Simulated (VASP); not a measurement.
Crystal: GaSb.

```
CELL_PARAMETERS angstrom
0.08956 3.06346 3.06346
3.06346 0.08956 3.06346
3.06346 3.06346 0.08956
ATOMIC_POSITIONS crystal
Ga 0.00207 0.00207 0.00207
Sb 0.24793 0.24793 0.24793
```

This cell differs from its parent crystal: epitaxial 111 strain -3.0%.

Base run:

| Item | Value |
| --- | --- |
| Program | VASP 6.6.1 |
| Functional | r2SCAN |
| Potentials or basis | VASP PAW PBE potentials, release 64 (Ga_d, Sb) |
| Cutoff | 520 eV |
| k mesh | 8 × 8 × 8 |
| Occupations | fermi-dirac, width 0.02 eV |
| Spin | no spin polarisation |

Its results: band gap on the k mesh 0.48 eV (least direct gap 0.54 eV); pressure 3.0 GPa; largest force 0.011 eV/Å.

Problem. The run is repeated on the same cell with these changes: functional from r2SCAN to PBE; further incar settings from ALGO = Normal; EDIFF = 1e-07; NBANDS = 16 to ALGO = Normal; EDIFF = 1e-06; NBANDS = 16. What comes out?

Solution. Band gap on the k mesh 0.14 eV; pressure 4.9 GPa; largest force 0.038 eV/Å.

Caveats: semilocal functionals underestimate gaps, and a narrow one can read as zero; spin-orbit coupling is left out, which moves the levels of the heavy elements; the PAW data sets were made with another functional, which shifts forces and pressure a little (at least some runs); the cell stands under pressure (at least some runs).

A k mesh can miss the band edges.

Wall-clock times with 2 atoms in the input: PBE single point, 63 s; r2SCAN single point, 2.8 min. They ran on one MPI rank of Intel Xeon 8259CL. Launch command: `mpirun -np 1 vasp_std > vasp.out`. Each time covers all that its run computed. The hosts were shared with other jobs.
